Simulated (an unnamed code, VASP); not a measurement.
**Two plane-wave programs on Be2Al**

Contents of INCAR:

```
SYSTEM = Be2Al
ALGO = Normal
DIPOL = 0.5 0.5 0.493
EDIFF = 1E-6
ENCUT = 520
GGA = PE
IDIPOL = 3
ISIF = 2
ISMEAR = 0
LASPH = .True.
LCHARG = .True.
LDIPOL = .True.
LELF = .True.
LREAL = .False.
LVACPOTAV = .True.
LVHAR = .True.
LWAVE = .False.
NBANDS = 10
NELM = 60
PREC = Accurate
SIGMA = 0.1
```

The input KPOINTS:

```
k-points
0
Gamma
  6 6 1
  0 0 0
```

The input POSCAR:

```
Be2Al
1.0
    3.5242372600      0.0000000000      0.0000000000
   -1.7621186300      3.0520789900      0.0000000000
    0.0000000000      0.0000000000     15.0000000000
Be Al
2 1
Direct
    0.3333333300      0.6666666700      0.4777650600
    0.6666666700      0.3333333300      0.4777650600
    0.0000000000      0.0000000000      0.5222349400
```

Input for the unnamed code:

```yaml
crystal:
  lattice:
    - [3.52423726, 0.0, 0.0]
    - [-1.76211863, 3.05207899, 0.0]
    - [0.0, 0.0, 15.0]
  atoms:
    - { symbol: Be, position: [0.33333333, 0.66666667, 0.47776506] }
    - { symbol: Be, position: [0.66666667, 0.33333333, 0.47776506] }
    - { symbol: Al, position: [0.0, 0.0, 0.52223494] }
  periodic: [true, true, false]
basis:
  ecutwfc: 420
kpoints:
  mp_grid: { grid: [6, 6, 1] }
hamiltonian:
  xc: pbe
scf:
  occupations: { method: gaussian, width: 0.1 }
  lower_state_search: "off"
output:
  forces: true
  stress: true
  eigenvalues: true
```

Change from the starting cell: species swapped into a sheet of the MB2-top type.

Alike in both runs: task single point; functional PBE; k mesh 6 × 6 × 1; occupations gaussian, width 0.1 eV; no spin polarisation.

```csv
,VASP,unnamed code
version,VASP 6.6.1,unnamed code
potentials or method,"VASP PAW PBE potentials, release 64 (Be, Al), cutoff 520 eV","scalar-relativistic, plane waves, PAW"
valence electrons in the cell,7,7
```

```csv
,VASP,unnamed code,unnamed code less VASP
gap on the k mesh at the Fermi level (eV),none,none,-
rms of the force components (eV/Å),0.508,0.506,-0.0024
```

Atom by atom the forces differ by 0.002 eV/Å (rms over components). A gap of «none» marks a metal or a gap that the smearing closes. With one functional, cell and mesh, what is left measures potentials, basis and numerics. The unnamed code's warnings: slab cell height set.

Time and hardware:

- unnamed code: 2.6 s of wall time on 1 thread of an Arm Neoverse V1, started by `dft run input.yaml --threads 1 --pin off --max-ram 2048MiB --backend cpu --events-out ev --progress --plain --runs-dir out`.

Each run was timed once on a shared host, so it is rough. A time includes anything else that the run computed. The unnamed code was a development build. These times show the scale of the cost.
